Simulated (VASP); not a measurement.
Runs of VASP 6.6.1 on MgO. The structure is that of space group Fm-3m (No. 225), or close to it. The cells are those of the table. 

| task | cell | smearing | gap on the mesh (eV) | pressure (GPa) |
| --- | --- | --- | --- | --- |
| single point | a = 2.975 Å, angles 60.0°, 2 atoms | gaussian 0.01 eV | 5.64 | -1.8 |
| single point | a = 2.975 Å, angles 60.0°, 2 atoms | gaussian 0.02 eV | 5.64 | -1.8 |
| single point | a = 2.978 Å, angles 60.0°, 2 atoms | gaussian 0.1 eV | (a) | -2.3 |
| relaxation of cell and atoms | relaxed from a = 2.978 Å, angles 60.0°, 2 atoms | gaussian 0.02 eV | 5.75 | 0.0 |

Alike in all rows: level r2SCAN; potentials or basis VASP PAW PBE potentials, release 64 (Mg, O); no spin polarisation; k mesh 8 × 8 × 8; cutoff (eV) 660.

Problem. Fill in the values left out.

Solution. (a) 5.61.

Caveats: the PAW data sets were made with another functional, which shifts forces and pressure a little.

Wall times with 2 atoms in the input: r2SCAN single point (3 runs), 25 to 83 s each; r2SCAN cell relaxation, 81 s. They ran on one MPI rank of Intel Xeon (Emerald Rapids) or Intel Xeon 8481C. The times give a sense of scale, and aren't a controlled comparison. The hosts were shared with other jobs.
